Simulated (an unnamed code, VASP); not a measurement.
TlV in VASP and in the unnamed code

```
V Tl
1.0
     2.96125    0.00000    0.00000
     0.00000    2.96125    0.00000
     0.00000    0.00000    4.21631
V Tl
1 1
Direct
  0.00000 0.00000 0.00000
  0.50000 0.50000 0.50000
```

Alike in both runs: task relaxation of cell and atoms; functional PBE; k mesh 18 × 18 × 14; occupations gaussian, width 0.1 eV; no spin polarisation.

|  | VASP | unnamed code |
| --- | --- | --- |
| version | VASP 6.6.1 | unnamed code |
| potentials or method | VASP PAW PBE potentials, release 64 (V_sv, Tl_d) | scalar-relativistic, plane waves, PAW |
| plane-wave cutoff (eV) | 600 | 420 |
| valence electrons in the cell | 26 | 26 |

|  | VASP | unnamed code | unnamed code less VASP |
| --- | --- | --- | --- |
| gap on the k mesh at the Fermi level, each at its own relaxed structure (eV) | none | none | - |
| relaxed volume (Å³/atom) | 18.54 | 18.51 | -0.028 |
| relaxed length of the cell vector where the two differ most in proportion (Å) | 2.964 | 2.962 | -0.0022 |

A gap of «none» marks a metal or a gap that the smearing closes.

Neither program's run includes spin-orbit coupling.

Run times:

- unnamed code: 29 s of wall time on 1 thread of an Intel Xeon 6975P-C (Granite Rapids), started by `dft run input.yaml --threads 1 --pin off --max-ram 2560MiB --backend cpu --events-out ev --progress --plain --runs-dir out`.

Each time is that of a single run on a host shared with other jobs, which can slow it. The unnamed code's time covers its whole relaxation, of 4 steps. The unnamed code was a development build. These times show the scale of the cost.
